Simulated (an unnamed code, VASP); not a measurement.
GaN: VASP beside the unnamed code

INCAR

```
  PREC = Accurate
  ENCUT = 520
  EDIFF = 1E-6
  ISMEAR = 0
  SIGMA = 0.04
  LREAL = F
  LASPH = T
  NELM = 120
  ALGO = Normal
  ISIF = 2
  LWAVE = F
  LCHARG = T
  LDIPOL = T
  IDIPOL = 3
  DIPOL = 0.5 0.5 0.648
  GGA = PS
  LELF = T
  LVHAR = T
  LVACPOTAV = T
  NBANDS = 16
  GGA_COMPAT = F
  NELMDL = -8
```

KPOINTS

```
Automatic mesh
0
Gamma
  12 12 1
```

The input POSCAR:

```
GaN
1.0
    3.1740549763      0.0000000000      0.0000000000
   -1.5870274881      2.7488122425      0.0000000000
    0.0000000000      0.0000000000     21.3400000000
Ga N
1 1
Direct
    0.3333333333      0.6666666667      0.6473977007
    0.0000000000      0.0000000000      0.6479018420
```

Input for the unnamed code:

```yaml
crystal:
  lattice:
    - [3.1740549763, 0.0, 0.0]
    - [-1.5870274881, 2.7488122425, 0.0]
    - [0.0, 0.0, 21.34]
  atoms:
    - { symbol: Ga, position: [0.3333333333, 0.6666666667, 0.6473977007] }
    - { symbol: "N", position: [0.0, 0.0, 0.647901842] }
basis:
  ecutwfc: 420
kpoints:
  mp_grid: { grid: [12, 12, 1] }
hamiltonian:
  xc: pbesol
scf:
  occupations: { method: gaussian, width: 0.04 }
  n_extra_bands: 6
  max_iter: 160
output:
  forces: true
  eigenvalues: true
efield:
  axis: 3
  dipole_correction: true
```

Alike in both runs: task single point; functional PBEsol; k mesh 12 × 12 × 1; occupations gaussian, width 0.04 eV; no spin polarisation.

|  | VASP | unnamed code |
| --- | --- | --- |
| version | VASP 6.6.1 | unnamed code |
| potentials or method | VASP PAW PBE potentials, release 64 (Ga_d, N), cutoff 520 eV | scalar-relativistic, plane waves, PAW |
| valence electrons in the cell | 18 | 18 |

```tsv
	VASP	unnamed code	unnamed code less VASP
gap on the k mesh at the Fermi level (eV)	2.38	2.38	-0.009
least direct gap on the mesh (eV)	2.62	2.60	-0.015
rms of the force components (eV/Å)	0.024	0.023	-0.0010
```

VASP's potentials were made for PBE, not for PBEsol. Atom by atom the forces differ by 0.001 eV/Å (rms over components). The functional is the same, so the differences come from potentials, cutoffs and numerics.

Cost of the runs:

|  | VASP | unnamed code |
| --- | --- | --- |
| wall time | not given | 3 s |
| run on | 1 core | 2 threads |
| processor | AMD EPYC 7R43 (Zen 3) | Intel Xeon Platinum 8375C (Ice Lake) |
| launch command | `mpirun -np 1 vasp_std > vasp.out` | `dft run input.yaml --threads 2 --pin off --max-ram 5120MiB --backend cpu --events-out ev --progress --plain --runs-dir out` |

Each run was timed once on a shared host, so it is rough. A run may also have computed things that aren't shown. The unnamed code was a development build.
